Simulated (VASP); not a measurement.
# InBiO2 (Imm2) in VASP: single point with PBE

Aim: the single point of InBiO2 with PBE.

All numbers are computed with VASP 6.6.1; they aren't measurements. Logs are shortened: lines on timing, memory, paths and dates and some standing lists are left out, and cuts for length are marked.

### Step 1. The cell of the first run

Symmetry: Imm2, No. 44, orthorhombic system. The conventional cell has a = 3.562 Å, b = 6.507 Å, c = 7.533 Å, α = 90.00°, β = 90.00°, γ = 90.00°. Within 2.8 Å of In (site symmetry mm2) lie 2 O at 2.08 Å. Within 3.1 Å of Bi (site symmetry mm2) lie 4 O at 2.38 Å and 1 In at 2.93 Å. O (site symmetry m) has 1 In at 2.08 Å and 2 Bi at 2.38 Å within 2.8 Å.

The cell was generated, and may not be a known phase.

### Step 2. Single point, PBE

The input, INCAR:

```
  ALGO = Normal
  EDIFF = 1E-6
  ENCUT = 600
  GGA = PE
  GGA_COMPAT = F
  ISIF = 2
  ISMEAR = 0
  LASPH = T
  LCHARG = F
  LREAL = F
  LWAVE = F
  NBANDS = 28
  NELM = 120
  PREC = Accurate
  SIGMA = 0.15
```

The input, KPOINTS:

```
k-points
0
Gamma
  4 4 4
```

The input, POSCAR:

```
InBiO2
1.0
   -1.7812472543      3.2536035145      3.7664543331
    1.7812472543     -3.2536035145      3.7664543331
    1.7812472543      3.2536035145     -3.7664543331
In Bi O
1 1 2
Direct
    0.4171596641      0.4171596641      0.0000000000
    0.0275746433      0.0275746433      0.0000000000
    0.8378559349      0.5746328213      0.2632231136
    0.3114097077      0.5746328213      0.7367768864
```

Potentials or basis: VASP PAW PBE potentials, release 64 (In_d, Bi_d, O).

Started as:

```
cat potpaw_PBE.64/In_d/POTCAR potpaw_PBE.64/Bi_d/POTCAR potpaw_PBE.64/O/POTCAR > POTCAR
mpirun -np 1 vasp_std > vasp.out
```

OUTCAR:

```text
EDIFF = 1E-6
   ENCUT = 600
   GGA = PE
   ISIF = 2
   ISMEAR = 0
   LASPH = T
   LREAL = F
   NELM = 120
   PREC = Accurate

 ion  position               nearest neighbor table
   1  0.417  0.417  0.000-   3 2.08   4 2.08   2 2.93   2 3.80   2 3.80   2 3.80   2 3.80
   2  0.028  0.028  0.000-   3 2.38   3 2.38   4 2.38   4 2.38   1 2.93   1 3.80   1 3.80   1 3.80
                             1 3.80
   3  0.838  0.575  0.263-   1 2.08   2 2.38   2 2.38
   4  0.311  0.575  0.737-   1 2.08   2 2.38   2 2.38

  LATTYP: Found a body centered orthorhombic cell.
 ALAT       =     3.5624945086
 B/A-ratio  =     1.8265872448
 C/A-ratio  =     2.1145039376

  Lattice vectors:

 A1 = (  -1.7812472543,   3.2536035145,   3.7664543331)
 A2 = (   1.7812472543,  -3.2536035145,   3.7664543331)
 A3 = (   1.7812472543,   3.2536035145,  -3.7664543331)

Analysis of symmetry for initial positions (statically):
=====================================================================
 Subroutine PRICEL returns:
 Original cell was already a primitive cell.

 Routine SETGRP: Setting up the symmetry group for a
 body centered orthorhombic supercell.

 Subroutine GETGRP returns: Found  4 space group operations
 (whereof  4 operations were pure point group operations)
 out of a pool of  8 trial point group operations.

The static configuration has the point symmetry C_2v.

Analysis of symmetry for dynamics (positions and initial velocities):
=====================================================================
 Subroutine PRICEL returns:
 Original cell was already a primitive cell.

 Routine SETGRP: Setting up the symmetry group for a
 body centered orthorhombic supercell.

 Subroutine GETGRP returns: Found  4 space group operations
 (whereof  4 operations were pure point group operations)
 out of a pool of  8 trial point group operations.

The dynamic configuration has the point symmetry C_2v.

 Subroutine INISYM returns: Found  4 space group operations
 (whereof  4 operations are pure point group operations),
 and found     1 'primitive' translations

----------------------------------------------------------------------------------------

                                     Primitive cell

  volume of cell :      87.3135

  direct lattice vectors                    reciprocal lattice vectors
    -1.781247254  3.253603514  3.766454333     0.000000000  0.153675762  0.132750846
     1.781247254 -3.253603514  3.766454333     0.280702187  0.000000000  0.132750846
     1.781247254  3.253603514 -3.766454333     0.280702187  0.153675762  0.000000000

  length of vectors
     5.286298880  5.286298880  5.286298880     0.203073945  0.310510072  0.320015559

  position of ions in fractional coordinates (direct lattice)
     0.417159664  0.417159664  0.000000000
     0.027574643  0.027574643  0.000000000
     0.837855935  0.574632821  0.263223114
     0.311409708  0.574632821  0.736776886

  ion indices of the primitive-cell ions
   primitive index   ion index
                 1           1
                 2           2
                 3           3
                 4           4

----------------------------------------------------------------------------------------

 KPOINTS: k-points

Automatic generation of k-mesh.
 Grid dimensions read from file:
 generate k-points for:    4    4    4

 Generating k-lattice:

  Cartesian coordinates                     Fractional coordinates (reciprocal lattice)
     0.000000000  0.038418941  0.033187712     0.250000000  0.000000000  0.000000000
     0.070175547  0.000000000  0.033187712     0.000000000  0.250000000 -0.000000000
     0.070175547  0.038418941  0.000000000     0.000000000 -0.000000000  0.250000000

  Length of vectors
     0.050768486  0.077627518  0.080003890

  Shift w.r.t. Gamma in fractional coordinates (k-lattice)
     0.000000000  0.000000000  0.000000000

 Subroutine IBZKPT returns following result:
 ===========================================

 Found     18 irreducible k-points:

 Following reciprocal coordinates:
            Coordinates               Weight
  0.000000  0.000000  0.000000      1.000000
  0.250000  0.000000 -0.000000      4.000000
  0.500000  0.000000 -0.000000      2.000000
  0.000000  0.250000 -0.000000      4.000000
  0.250000  0.250000 -0.000000      8.000000
  0.500000  0.250000 -0.000000      8.000000
[... 10 lines left out ...]
 -0.250000 -0.250000  0.250000      2.000000
  0.500000  0.500000  0.500000      1.000000
   k-points           NKPTS =     18   k-points in BZ     NKDIM =     18   number of bands    NBANDS=     28
   number of dos      NEDOS =    301   number of ions     NIONS =      4
   total plane-waves  NPLWV =  74088
   dimension x,y,z NGX =    42 NGY =   42 NGZ =   42
   dimension x,y,z NGXF=    84 NGYF=   84 NGZF=   84
   ions per type =               1   1   2
   NGX,Y,Z   is equivalent  to a cutoff of  13.21, 13.21, 13.21 a.u.
   NGXF,Y,Z  is equivalent  to a cutoff of  26.42, 26.42, 26.42 a.u.
 SYSTEM =  unknown system
   PREC   = accura    normal or accurate (medium, high low for compatibility)
   ISTART =      0    job   : 0-new  1-cont  2-samecut
   ICHARG =      2    charge: 1-file 2-atom 10-const
   ISPIN  =      1    spin polarized calculation?
   LNONCOLLINEAR =      F non collinear calculations
   LSORBIT =      F    spin-orbit coupling
   LASPH  =      T    aspherical Exc in radial PAW
   ENCUT  =  600.0 eV  44.10 Ry    6.64 a.u.  10.56 10.56 10.56*2*pi/ulx,y,z
   NELM   =    120;   NELMIN=  2; NELMDL= -5     # of ELM steps
   EDIFF  = 0.1E-05   stopping-criterion for ELM
   LREAL  =      F    real-space projection
   EDIFFG = 0.1E-04   stopping-criterion for IOM
   NSW    =      0    number of steps for IOM
   IBRION =     -1    ionic relax: 0-MD 1-quasi-New 2-CG
   NFREE  =      0    steps in history (QN), initial steepest desc. (CG)
   ISIF   =      2    stress and relaxation
   ISYM   =      2    0-nonsym 1-usesym 2-fastsym
   POTIM  = 0.5000    time-step for ionic-motion
   TEBEG  =    0.0;   TEEND  =   0.0 temperature during run
   PSTRESS=    0.0 pullay stress
   NELECT =      40.0000    total number of electrons
   NUPDOWN=      -1.0000    fix difference up-down
   EMIN   =  10.00;   EMAX   =-10.00  energy-range for DOS
   EFERMI =   0.00;   METHOD = LEGACY
   ISMEAR =     0;   SIGMA  =   0.15  broadening in eV -4-tet -1-fermi 0-gaus
   EFERMI_NEDOS =   21; number of points for ismear=-14 and -15
   IALGO  =     38    algorithm
   IMIX   =      4    mixing-type and parameters
     AMIX     =   0.40;   BMIX     =  1.00
     AMIX_MAG =   1.60;   BMIX_MAG =  1.00
  volume/ion in A,a.u.               =      21.83       147.31
  Fermi-wavevector in a.u.,A,eV,Ry     =   1.262024  2.384880 21.670065  1.592705
  Thomas-Fermi vector in A             =   2.395453
   LORBIT       =      0    0 simple, 1 ext, 2 COOP (PROOUT), +10 PAW based schemes
   GGA     = PE    functional components
   LHFCALC =     F    Hartree Fock is set to
   AEXX    =    0.0000 exact exchange contribution
   IVDW    =     0    specifies the selected vdW correction
   LEPSILON=     F    determine dielectric tensor
   LRPA    =     F    only Hartree local field effects (RPA)
 non-spin polarized calculation
 Gauss-broadening in eV      SIGMA  =   0.15
  energy-cutoff  :      600.00
  volume of cell :       87.31
 maximum number of plane-waves:      2935
   NGX = 21   NGY = 21   NGZ = 21

 number of electron      40.0000003 magnetization

 Free energy of the ion-electron system (eV)
  ---------------------------------------------------
  ext. energy  EPLUGINS =         0.00000000
  ---------------------------------------------------
  free energy    TOTEN  =       -19.61394201 eV

  energy without entropy =      -19.61086671  energy(sigma->0) =      -19.61240436

 E-fermi :   4.7409     XC(G=0):  -9.1471

 val. band max:        4.7088852842   @ k =   0.5000   0.5000   0.5000
 cond. band min:       4.8338995444   @ k =  -0.2500   0.2500   0.2500
 fundamental gap:      0.1250142601
 Fermi energy:         4.7409400550

 k-point     1 :       0.0000    0.0000    0.0000
  band No.  band energies     occupation
      1     -18.4246      2.00000
      2     -18.3736      2.00000
      3     -18.3541      2.00000
      4     -18.3104      2.00000
      5     -18.2960      2.00000
      6     -13.6320      2.00000
[... 20 lines left out ...]
     27      12.2068      0.00000
     28      13.8008      0.00000

 k-point     2 :       0.2500    0.0000   -0.0000
  band No.  band energies     occupation
      1     -18.4251      2.00000
      2     -18.3739      2.00000
      3     -18.3531      2.00000
      4     -18.3102      2.00000
      5     -18.2958      2.00000
      6     -13.5933      2.00000
[... 20 lines left out ...]
     27      12.9466      0.00000
     28      13.8890      0.00000

 k-point     3 :       0.5000    0.0000   -0.0000
  band No.  band energies     occupation
      1     -18.4256      2.00000
      2     -18.3742      2.00000
      3     -18.3522      2.00000
      4     -18.3101      2.00000
      5     -18.2957      2.00000
      6     -13.5512      2.00000
[... 20 lines left out ...]
     27      13.4278      0.00000
     28      14.4997      0.00000

 k-point     4 :       0.0000    0.2500   -0.0000
  band No.  band energies     occupation
      1     -18.3992      2.00000
      2     -18.3682      2.00000
      3     -18.3460      2.00000
      4     -18.3441      2.00000
      5     -18.3151      2.00000
      6     -13.4592      2.00000
[... 392 lines left out ...]
     27      13.3077      0.00000
     28      14.4302      0.00000

 k-point    17 :      -0.2500   -0.2500    0.2500
  band No.  band energies     occupation
      1     -18.4258      2.00000
      2     -18.3745      2.00000
      3     -18.3522      2.00000
      4     -18.3101      2.00000
      5     -18.2957      2.00000
      6     -13.5772      2.00000
[... 20 lines left out ...]
     27      13.3768      0.00000
     28      15.3033      0.00000

 k-point    18 :       0.5000    0.5000    0.5000
  band No.  band energies     occupation
      1     -18.4271      2.00000
      2     -18.3754      2.00000
      3     -18.3504      2.00000
      4     -18.3099      2.00000
      5     -18.2954      2.00000
      6     -13.5215      2.00000
[... 20 lines left out ...]
     27      12.4271      0.00000
     28      13.4916      0.00000

------------------------ aborting loop because EDIFF is reached ----------------------------------------

  FORCE on cell =-STRESS in cart. coord.  units (eV):
  Direction    XX          YY          ZZ          XY          YZ          ZX
  --------------------------------------------------------------------------------------
  -------------------------------------------------------------------------------------
  Total        0.1852183      0.1366383      0.3761805      0.0000000      0.0000000      0.0000000
  in kB        3.3987011      2.5072726      6.9027999      0.0000000      0.0000000      0.0000000
  external PRESSURE =       4.2695912 kB  Pullay stress =       0.0000000 kB

 VOLUME and BASIS-vectors are now :
 -----------------------------------------------------------------------------
  energy-cutoff  :      600.00
  volume of cell :       87.31
      direct lattice vectors                 reciprocal lattice vectors
    -1.781247254  3.253603514  3.766454333     0.000000000  0.153675762  0.132750846
     1.781247254 -3.253603514  3.766454333     0.280702187  0.000000000  0.132750846
     1.781247254  3.253603514 -3.766454333     0.280702187  0.153675762  0.000000000

 POSITION                                       TOTAL-FORCE (eV/Angst)
 -----------------------------------------------------------------------------------
      0.00000      0.00000      3.14243        -0.000000     -0.000000     -0.042862
      0.00000      0.00000      0.20772         0.000000     -0.000000     -0.007120
      0.00000      1.71285      4.32866        -0.000000      0.025577      0.024991
      1.78125      1.54076      0.56220         0.000000     -0.025577      0.024991
 -----------------------------------------------------------------------------------
    total drift:                                0.000001      0.000001     -0.000232

  FREE ENERGIE OF THE ION-ELECTRON SYSTEM (eV)
  ---------------------------------------------------
  free  energy   TOTEN  =       -19.6139420058 eV

  energy  without entropy=      -19.6108667104  energy(sigma->0) =      -19.61240436
```

Run time: 81 s. Hardware: 1 thread of Intel Xeon 8481C, shared host; peak memory 0.28 GiB.

What came out:

* Free energy: -19.6139 eV
* Pressure: 0.4 GPa
* Largest force: 0.043 eV/Å
* Band gap on the k mesh: 0.12 eV (least direct gap 0.68 eV)

Forces in eV/Å, atoms in the order of the input:
```
In   0.000  0.000 -0.043
Bi   0.000  0.000 -0.007
O    0.000  0.026  0.025
O    0.000 -0.026  0.025
```

Stress tensor (GPa, compression positive):
```
0.34 0.00 0.00
0.00 0.25 0.00
0.00 0.00 0.69
```

Levels at points of the mesh, in eV from the valence-band top:
```tsv
k point	band 16	band 17	band 18	band 19	band 20	band 21	band 22	band 23	band 24	band 25
(0.00, 0.00, 0.00)	-3.57	-3.19	-2.95	-2.46	-1.77	1.56	2.22	4.86	5.43	5.62
(0.50, 0.00, 0.00)	-3.53	-3.22	-2.62	-1.84	-0.93	1.04	2.39	4.91	5.33	5.64
(0.00, 0.50, 0.00)	-3.45	-3.03	-2.17	-2.14	-1.90	1.17	2.19	3.93	4.34	5.75
(0.50, 0.50, 0.00)	-4.76	-3.12	-2.85	-1.53	-0.88	0.69	2.65	3.24	4.54	6.18
(0.50, 0.50, 0.50)	-3.00	-2.98	-2.52	-2.42	0.00	0.68	1.09	5.52	6.90	6.93
```

Caveat: the k points lie up to 0.49 Å⁻¹ apart; spin-orbit coupling is left out, which moves the levels of the heavy elements. A k mesh can miss the band edges.
